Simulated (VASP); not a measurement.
# SnTeS4 (P4/mmm) in VASP: further runs

The runs below take SnTeS4 through single point, with PBE.

All numbers are computed with VASP 6.6.1; they aren't measurements. Logs are shortened: lines on timing, memory, paths and dates and some standing lists are left out, and cuts for length are marked.

## (1) The cell of the first run

It takes space group P4/mmm (No. 123, tetragonal). The conventional cell has a = 5.692 Å, b = 5.692 Å, c = 6.724 Å, α = 90.00°, β = 90.00°, γ = 90.00°. Sn (site symmetry 4/mmm) has 8 S at 3.03 Å and 4 Te at 4.02 Å within 4.1 Å. Within 4.1 Å of Te (site symmetry 4/mmm) lie 8 S at 3.03 Å and 4 Sn at 4.02 Å. Within 2.7 Å of S (site symmetry 2mm) lie 1 S at 2.06 Å.

The cell was generated, and may not be a known phase.

## (2) Single point, PBE

The input, INCAR:

```
SYSTEM = SnTeS4
PREC     = Accurate       ! precision mode
ENCUT    = 500            ! plane-wave cutoff, eV
EDIFF    = 1E-6           ! SCF threshold, eV
ISMEAR   = 0              ! smearing method
SIGMA    = 0.15           ! smearing width, eV
LREAL    = .False.        ! projectors in reciprocal space
LASPH    = .True.         ! aspherical terms in the spheres
NELM     = 120            ! most SCF steps
ALGO     = Normal         ! electronic algorithm
ISIF     = 2              ! what is computed and relaxed
LWAVE    = .False.        ! write WAVECAR
LCHARG   = .True.         ! write CHGCAR
GGA      = PE             ! functional
LELF     = .True.         ! ELF
LVHAR    = .True.       
NBANDS   = 31             ! bands
GGA_COMPAT= .False.
```

The input, KPOINTS:

```
regular mesh
0
Gamma
  2 2 2
  0 0 0
```

The input, POSCAR:

```
SnTeS4
1.0
    5.6921706171      0.0000000000      0.0000000000
    0.0000000000      5.6921706171      0.0000000000
    0.0000000000      0.0000000000      6.7238289379
Sn Te S
1 1 4
Direct
    0.5000000000      0.5000000000      0.0000000000
    0.0000000000      0.0000000000      0.0000000000
    0.0000000000      0.5000000000      0.1532340272
    0.5000000000      0.0000000000      0.8467659728
    0.0000000000      0.5000000000      0.8467659728
    0.5000000000      0.0000000000      0.1532340272
```

Potentials or basis: VASP PAW PBE potentials, release 64 (Sn_d, Te, S).

Launch:

```bash
cat potpaw_PBE.64/Sn_d/POTCAR potpaw_PBE.64/Te/POTCAR potpaw_PBE.64/S/POTCAR > POTCAR
mpirun -np 1 vasp_std > vasp.out
```

OUTCAR:

```text
SYSTEM = SnTeS4
   PREC = Accurate
   ENCUT = 500
   EDIFF = 1E-6
   ISMEAR = 0
   LREAL = .False.
   LASPH = .True.
   NELM = 120
   ISIF = 2
   GGA = PE

 ion  position               nearest neighbor table
   1  0.500  0.500  0.000-   3 3.03   4 3.03   5 3.03   6 3.03   4 3.03   6 3.03   3 3.03   5 3.03

   2  0.000  0.000  0.000-   3 3.03   4 3.03   5 3.03   6 3.03   3 3.03   5 3.03   4 3.03   6 3.03

   3  0.000  0.500  0.153-   5 2.06   2 3.03   1 3.03   2 3.03   1 3.03
   4  0.500  0.000  0.847-   6 2.06   2 3.03   1 3.03   1 3.03   2 3.03
   5  0.000  0.500  0.847-   3 2.06   2 3.03   1 3.03   2 3.03   1 3.03
   6  0.500  0.000  0.153-   4 2.06   2 3.03   1 3.03   1 3.03   2 3.03

  LATTYP: Found a simple tetragonal cell.
 ALAT       =     5.6921706171
 C/A-ratio  =     1.1812416370

  Lattice vectors:

 A1 = (   5.6921706171,   0.0000000000,   0.0000000000)
 A2 = (   0.0000000000,   5.6921706171,   0.0000000000)
 A3 = (   0.0000000000,   0.0000000000,   6.7238289379)

Analysis of symmetry for initial positions (statically):
=====================================================================
 Subroutine PRICEL returns:
 Original cell was already a primitive cell.

 Routine SETGRP: Setting up the symmetry group for a
 simple tetragonal supercell.

 Subroutine GETGRP returns: Found 16 space group operations
 (whereof 16 operations were pure point group operations)
 out of a pool of 16 trial point group operations.

The static configuration has the point symmetry D_4h.

Analysis of symmetry for dynamics (positions and initial velocities):
=====================================================================
 Subroutine PRICEL returns:
 Original cell was already a primitive cell.

 Routine SETGRP: Setting up the symmetry group for a
 simple tetragonal supercell.

 Subroutine GETGRP returns: Found 16 space group operations
 (whereof 16 operations were pure point group operations)
 out of a pool of 16 trial point group operations.

The dynamic configuration has the point symmetry D_4h.

 Subroutine INISYM returns: Found 16 space group operations
 (whereof 16 operations are pure point group operations),
 and found     1 'primitive' translations

----------------------------------------------------------------------------------------

                                     Primitive cell

  volume of cell :     217.8575

  direct lattice vectors                    reciprocal lattice vectors
     5.692170617  0.000000000  0.000000000     0.175679906  0.000000000  0.000000000
     0.000000000  5.692170617  0.000000000     0.000000000  0.175679906  0.000000000
     0.000000000  0.000000000  6.723828938     0.000000000  0.000000000  0.148724783

  length of vectors
     5.692170617  5.692170617  6.723828938     0.175679906  0.175679906  0.148724783

  position of ions in fractional coordinates (direct lattice)
     0.500000000  0.500000000  0.000000000
     0.000000000  0.000000000  0.000000000
     0.000000000  0.500000000  0.153234027
     0.500000000  0.000000000  0.846765973
     0.000000000  0.500000000  0.846765973
     0.500000000  0.000000000  0.153234027

  ion indices of the primitive-cell ions
   primitive index   ion index
                 1           1
                 2           2
                 3           3
                 4           4
                 5           5
                 6           6

----------------------------------------------------------------------------------------

 KPOINTS: regular mesh

Automatic generation of k-mesh.
 Grid dimensions read from file:
 generate k-points for:    2    2    2

 Generating k-lattice:

  Cartesian coordinates                     Fractional coordinates (reciprocal lattice)
     0.087839953  0.000000000  0.000000000     0.500000000  0.000000000  0.000000000
     0.000000000  0.087839953  0.000000000     0.000000000  0.500000000  0.000000000
     0.000000000  0.000000000  0.074362392     0.000000000  0.000000000  0.500000000

  Length of vectors
     0.087839953  0.087839953  0.074362392

  Shift w.r.t. Gamma in fractional coordinates (k-lattice)
     0.000000000  0.000000000  0.000000000

 Subroutine IBZKPT returns following result:
 ===========================================

 Found      6 irreducible k-points:

 Following reciprocal coordinates:
            Coordinates               Weight
  0.000000  0.000000  0.000000      1.000000
  0.500000  0.000000  0.000000      2.000000
  0.500000  0.500000  0.000000      1.000000
  0.000000  0.000000  0.500000      1.000000
  0.500000  0.000000  0.500000      2.000000
  0.500000  0.500000  0.500000      1.000000
   k-points           NKPTS =      6   k-points in BZ     NKDIM =      6   number of bands    NBANDS=     31
   number of dos      NEDOS =    301   number of ions     NIONS =      6
   total plane-waves  NPLWV =  88200
   dimension x,y,z NGX =    42 NGY =   42 NGZ =   50
   dimension x,y,z NGXF=    84 NGYF=   84 NGZF=  100
   ions per type =               1   1   4
   NGX,Y,Z   is equivalent  to a cutoff of  12.27, 12.27, 12.36 a.u.
   NGXF,Y,Z  is equivalent  to a cutoff of  24.53, 24.53, 24.72 a.u.
 SYSTEM =  SnTeS4
   PREC   = accura    normal or accurate (medium, high low for compatibility)
   ISTART =      0    job   : 0-new  1-cont  2-samecut
   ICHARG =      2    charge: 1-file 2-atom 10-const
   ISPIN  =      1    spin polarized calculation?
   LNONCOLLINEAR =      F non collinear calculations
   LSORBIT =      F    spin-orbit coupling
   LASPH  =      T    aspherical Exc in radial PAW
   ENCUT  =  500.0 eV  36.75 Ry    6.06 a.u.  10.38 10.38 12.26*2*pi/ulx,y,z
   NELM   =    120;   NELMIN=  2; NELMDL= -5     # of ELM steps
   EDIFF  = 0.1E-05   stopping-criterion for ELM
   LREAL  =      F    real-space projection
   EDIFFG = 0.1E-04   stopping-criterion for IOM
   NSW    =      0    number of steps for IOM
   IBRION =     -1    ionic relax: 0-MD 1-quasi-New 2-CG
   NFREE  =      0    steps in history (QN), initial steepest desc. (CG)
   ISIF   =      2    stress and relaxation
   ISYM   =      2    0-nonsym 1-usesym 2-fastsym
   POTIM  = 0.5000    time-step for ionic-motion
   TEBEG  =    0.0;   TEEND  =   0.0 temperature during run
   PSTRESS=    0.0 pullay stress
   NELECT =      44.0000    total number of electrons
   NUPDOWN=      -1.0000    fix difference up-down
   EMIN   =  10.00;   EMAX   =-10.00  energy-range for DOS
   EFERMI =   0.00;   METHOD = LEGACY
   ISMEAR =     0;   SIGMA  =   0.15  broadening in eV -4-tet -1-fermi 0-gaus
   EFERMI_NEDOS =   21; number of points for ismear=-14 and -15
   IALGO  =     38    algorithm
   IMIX   =      4    mixing-type and parameters
     AMIX     =   0.40;   BMIX     =  1.00
     AMIX_MAG =   1.60;   BMIX_MAG =  1.00
  volume/ion in A,a.u.               =      36.31       245.03
  Fermi-wavevector in a.u.,A,eV,Ry     =   0.960509  1.815099 12.552437  0.922578
  Thomas-Fermi vector in A             =   2.089800
   LORBIT       =      0    0 simple, 1 ext, 2 COOP (PROOUT), +10 PAW based schemes
   GGA     = PE    functional components
   LHFCALC =     F    Hartree Fock is set to
   AEXX    =    0.0000 exact exchange contribution
   IVDW    =     0    specifies the selected vdW correction
   LEPSILON=     F    determine dielectric tensor
   LRPA    =     F    only Hartree local field effects (RPA)
 non-spin polarized calculation
 Gauss-broadening in eV      SIGMA  =   0.15
  energy-cutoff  :      500.00
  volume of cell :      217.86
 maximum number of plane-waves:      5560
 NGX is ok and might be reduce to    42

 number of electron      43.9999999 magnetization

 Free energy of the ion-electron system (eV)
  ---------------------------------------------------
  ext. energy  EPLUGINS =         0.00000000
  ---------------------------------------------------
  free energy    TOTEN  =       -22.38846604 eV

  energy without entropy =      -22.32995417  energy(sigma->0) =      -22.35921011

 E-fermi :   1.6537     XC(G=0):  -7.1891

 val. band max:        1.6491268760   @ k =   0.5000   0.5000   0.5000
 cond. band min:       1.6728751402   @ k =   0.5000   0.5000   0.0000
 fundamental gap:      0.0237482642
 Fermi energy:         1.6536538904

 k-point     1 :       0.0000    0.0000    0.0000
  band No.  band energies     occupation
      1     -20.0454      2.00000
      2     -20.0242      2.00000
      3     -19.9848      2.00000
      4     -19.9821      2.00000
      5     -19.9821      2.00000
      6     -13.5917      2.00000
[... 23 lines left out ...]
     30       6.6159      0.00000
     31       6.6159      0.00000

 k-point     2 :       0.5000    0.0000    0.0000
  band No.  band energies     occupation
      1     -20.0413      2.00000
      2     -20.0245      2.00000
      3     -19.9835      2.00000
      4     -19.9829      2.00000
      5     -19.9821      2.00000
      6     -13.2824      2.00000
[... 23 lines left out ...]
     30       6.6282      0.00000
     31       6.6374      0.00000

 k-point     3 :       0.5000    0.5000    0.0000
  band No.  band energies     occupation
      1     -20.0370      2.00000
      2     -20.0247      2.00000
      3     -19.9828      2.00000
      4     -19.9828      2.00000
      5     -19.9824      2.00000
      6     -13.1910      2.00000
[... 23 lines left out ...]
     30       6.2662      0.00000
     31       6.2998      0.00000

 k-point     4 :       0.0000    0.0000    0.5000
  band No.  band energies     occupation
      1     -20.0454      2.00000
      2     -20.0242      2.00000
      3     -19.9848      2.00000
      4     -19.9821      2.00000
      5     -19.9821      2.00000
      6     -13.5874      2.00000
[... 23 lines left out ...]
     30       6.7130      0.00000
     31       9.1151      0.00000

 k-point     5 :       0.5000    0.0000    0.5000
  band No.  band energies     occupation
      1     -20.0413      2.00000
      2     -20.0245      2.00000
      3     -19.9835      2.00000
      4     -19.9829      2.00000
      5     -19.9821      2.00000
      6     -13.2784      2.00000
[... 23 lines left out ...]
     30       8.5330      0.00000
     31       8.7197      0.00000

 k-point     6 :       0.5000    0.5000    0.5000
  band No.  band energies     occupation
      1     -20.0371      2.00000
      2     -20.0248      2.00000
      3     -19.9829      2.00000
      4     -19.9829      2.00000
      5     -19.9824      2.00000
      6     -13.1871      2.00000
[... 23 lines left out ...]
     30       7.7983      0.00000
     31       7.9138      0.00000

------------------------ aborting loop because EDIFF is reached ----------------------------------------

  FORCE on cell =-STRESS in cart. coord.  units (eV):
  Direction    XX          YY          ZZ          XY          YZ          ZX
  --------------------------------------------------------------------------------------
  -------------------------------------------------------------------------------------
  Total       -0.0715827     -0.0715827     -0.7532108      0.0000000     -0.0000000      0.0000000
  in kB       -0.5264369     -0.5264369     -5.5392968      0.0000000     -0.0000000      0.0000000
  external PRESSURE =      -2.1973902 kB  Pullay stress =       0.0000000 kB

 VOLUME and BASIS-vectors are now :
 -----------------------------------------------------------------------------
  energy-cutoff  :      500.00
  volume of cell :      217.86
      direct lattice vectors                 reciprocal lattice vectors
     5.692170617  0.000000000  0.000000000     0.175679906  0.000000000  0.000000000
     0.000000000  5.692170617  0.000000000     0.000000000  0.175679906  0.000000000
     0.000000000  0.000000000  6.723828938     0.000000000  0.000000000  0.148724783

 POSITION                                       TOTAL-FORCE (eV/Angst)
 -----------------------------------------------------------------------------------
      2.84609      2.84609      0.00000         0.000000     -0.000000      0.000000
      0.00000      0.00000      0.00000         0.000000     -0.000000      0.000000
      0.00000      2.84609      1.03032         0.000000     -0.000000     -0.166639
      2.84609      0.00000      5.69351        -0.000000     -0.000000      0.166639
      0.00000      2.84609      5.69351         0.000000     -0.000000      0.166639
      2.84609      0.00000      1.03032         0.000000      0.000000     -0.166639
 -----------------------------------------------------------------------------------
    total drift:                                0.000000     -0.000000     -0.000000

  FREE ENERGIE OF THE ION-ELECTRON SYSTEM (eV)
  ---------------------------------------------------
  free  energy   TOTEN  =       -22.3884660428 eV

  energy  without entropy=      -22.3299541719  energy(sigma->0) =      -22.35921011
```

Run time: 48 s. Hardware: 1 thread of Intel Xeon (Emerald Rapids), shared host; peak memory 0.29 GiB.

What came out:

- Free energy: -22.3885 eV
- Pressure: -0.2 GPa
- Largest force: 0.167 eV/Å
- Band gap on the k mesh: 0.04 eV (least direct gap 0.06 eV)

Forces on the atoms (eV/Å):
```
Sn   0.000  0.000  0.000
Te   0.000  0.000  0.000
S    0.000  0.000 -0.167
S    0.000  0.000  0.167
S    0.000  0.000  0.167
S    0.000  0.000 -0.167
```

Levels at points of the mesh, in eV from the valence-band top:
```
           k point  band 19  band 20  band 21  band 22  band 23  band 24  band 25  band 26
(0.00, 0.00, 0.00)    -1.21    -0.51    -0.13    -0.13     1.37     2.91     2.91     3.42
(0.50, 0.00, 0.00)    -1.51    -0.73    -0.72    -0.14     1.64     1.76     2.75     3.02
(0.50, 0.50, 0.00)    -0.77    -0.77    -0.57     0.00     0.06     1.48     1.48     2.49
(0.00, 0.00, 0.50)    -1.27    -0.56    -0.16    -0.16     1.24     2.13     2.94     2.94
(0.50, 0.00, 0.50)    -1.58    -0.78    -0.77    -0.14     1.61     1.77     2.63     2.66
(0.50, 0.50, 0.50)    -0.77    -0.77    -0.55    -0.02     0.04     1.48     1.48     2.47
```

Caveat: the k points lie up to 0.55 Å⁻¹ apart; the smearing spreads over this small gap; spin-orbit coupling is left out, which moves the levels of the heavy elements; this functional lacks dispersion, which binds layers or chains, so the pressure and a relaxed spacing across them are unreliable.

## (3) Single point, PBE

This run uses another cell than the first one, of 27.25 Å³/atom.

Edit INCAR of step 2 so:

```diff
@@ -12,6 +12,4 @@
 LWAVE    = .False.        ! write WAVECAR
-LCHARG   = .True.         ! write CHGCAR
+LCHARG   = .False.        ! write CHGCAR
 GGA      = PE             ! functional
-LELF     = .True.         ! ELF
-LVHAR    = .True.       
 NBANDS   = 31             ! bands
```

The input, KPOINTS:

```
regular mesh
0
Gamma
  2 2 3
  0 0 0
```

The input, POSCAR:

```
SnTeS4
1.0
    6.5533197705      0.0000000000      0.0000000000
    0.0000000000      6.5533197705      0.0000000000
    0.0000000000      0.0000000000      3.8070090665
Sn Te S
1 1 4
Direct
    0.0000000000      0.0000000000      0.0000000000
    0.5000000000      0.5000000000      0.5000000000
    0.7261220641      0.7261220641      0.0000000000
    0.2738779359      0.2738779359      0.0000000000
    0.2738779359      0.7261220641      0.0000000000
    0.7261220641      0.2738779359      0.0000000000
```

Potentials or basis: VASP PAW PBE potentials, release 64 (Sn_d, Te, S).

Launch:

```bash
cat potpaw_PBE.64/Sn_d/POTCAR potpaw_PBE.64/Te/POTCAR potpaw_PBE.64/S/POTCAR > POTCAR
mpirun -np 1 vasp_std > vasp.out
```

Run time: 40 s. Hardware: 1 thread of Intel Xeon 8481C, shared host; peak memory 0.25 GiB.

The run converged. Its results:

```yaml
Free_energy: -20.6670 eV
Pressure: -0.1 GPa
Largest_force: 0.041 eV/Å
Band_gap_on_the_k_mesh: 0.21 eV (least direct gap 0.35 eV)
```

Forces in eV/Å, atoms in the order of the input:
```
Sn   0.000  0.000  0.000
Te   0.000  0.000  0.000
S   -0.029 -0.029  0.000
S    0.029  0.029  0.000
S    0.029 -0.029  0.000
S   -0.029  0.029  0.000
```

Stress tensor (GPa, compression positive):
```
 0.24  0.00  0.00
 0.00  0.24  0.00
 0.00  0.00 -0.82
```

Levels at points of the mesh, in eV from the valence-band top:
```csv
k point,band 20,band 21,band 22,band 23,band 24,band 25
"(0.00, 0.00, 0.00)",-0.56,-0.44,-0.28,0.42,0.42,0.80
"(0.50, 0.00, 0.00)",-1.20,-0.70,-0.29,0.21,1.24,1.74
"(0.50, 0.50, 0.00)",-1.35,-1.17,-0.84,0.54,0.54,1.55
```

Caveat: the k points lie up to 0.55 Å⁻¹ apart; spin-orbit coupling is left out, which moves the levels of the heavy elements. A k mesh can miss the band edges.
